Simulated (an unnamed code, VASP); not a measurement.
# Bi: VASP beside the unnamed code

The input INCAR:

```
SYSTEM = Bi
PREC     = Accurate       ! precision mode
ENCUT    = 520            ! plane-wave cutoff, eV
EDIFF    = 1E-7           ! SCF threshold, eV
ISMEAR   = -1             ! smearing method
SIGMA    = 0.03           ! smearing width, eV
LREAL    = .False.        ! projectors in reciprocal space
LASPH    = .True.         ! aspherical terms in the spheres
NELM     = 60             ! most SCF steps
ALGO     = Normal         ! electronic algorithm
ISIF     = 2              ! what is computed and relaxed
LWAVE    = .False.        ! write WAVECAR
LCHARG   = .True.         ! write CHGCAR
GGA      = PE             ! functional
LELF     = .True.         ! ELF
LVHAR    = .True.       
NBANDS   = 22             ! bands
```

The input KPOINTS:

```
regular mesh
0
Gamma
  9 9 3
  0 0 0
```

The input POSCAR:

```
Bi
1.0
    4.5390002997      0.0000000000      0.0000000000
   -2.2695001499      3.9308895674      0.0000000000
    0.0000000000      0.0000000000     12.0655800000
Bi
2
Direct
    0.3333333333      0.6666666667      0.2500000000
    0.6666666667      0.3333333333      0.7500000000
```

Input for the unnamed code:

```yaml
crystal:
  lattice:
    - [4.5390002997, 0.0, 0.0]
    - [-2.2695001499, 3.9308895674, 0.0]
    - [0.0, 0.0, 12.06558]
  atoms:
    - { symbol: Bi, position: [0.3333333333, 0.6666666667, 0.25] }
    - { symbol: Bi, position: [0.6666666667, 0.3333333333, 0.75] }
kpoints:
  mp_grid: { grid: [9, 9, 3] }
  band_path:
    path:
      - [0.0, 0.0, 0.0]
      - [0.5, 0.0, 0.0]
      - [0.3333333333, 0.3333333333, 0.0]
      - [0.0, 0.0, 0.0]
      - [0.0, 0.0, 0.5]
      - [0.5, 0.0, 0.5]
      - [0.3333333333, 0.3333333333, 0.5]
      - [0.0, 0.0, 0.5]
      - [0.5, 0.0, 0.5]
    npoints: 5
scf:
  occupations: { method: fermi_dirac, width: 0.03 }
hamiltonian:
  xc: pbe
  pseudopotentials: { kind: all_electron, lapw: { basis_error: 0.0005 } }
output:
  forces: true
  stress: true
  eigenvalues: true
```

Change from the starting cell: zz strain of +2 %.

Alike in both runs: task single point; functional PBE; k mesh 9 × 9 × 3; occupations fermi-dirac, width 0.03 eV; no spin polarisation.

|  | VASP | unnamed code |
| --- | --- | --- |
| version | VASP 6.6.1 | unnamed code |
| potentials or method | VASP PAW PBE potentials, release 64 (Bi_d), cutoff 520 eV | all-electron LAPW, scalar-relativistic |

|  | VASP | unnamed code | unnamed code less VASP |
| --- | --- | --- | --- |
| pressure (GPa) | -3.2 | -3.2 | +0.02 |
| traceless stress, the component that is largest in VASP (GPa) | 2.94 | 2.94 | +0.001 |

The unnamed code ran all-electron here, and VASP with PAW potentials.

Neither program's run includes spin-orbit coupling.

How long it took:

- unnamed code: 6.3 s of wall time on 1 thread of an Intel Xeon Platinum 8488C (Sapphire Rapids), started by `dft run input.yaml --threads 1 --pin off --max-ram 3072MiB --backend cpu --events-out ev --progress --plain --runs-dir out`.

Each run was timed once on a shared host, so it is rough. A time includes anything else that the run computed. The unnamed code was a development build. These times show the scale of the cost.
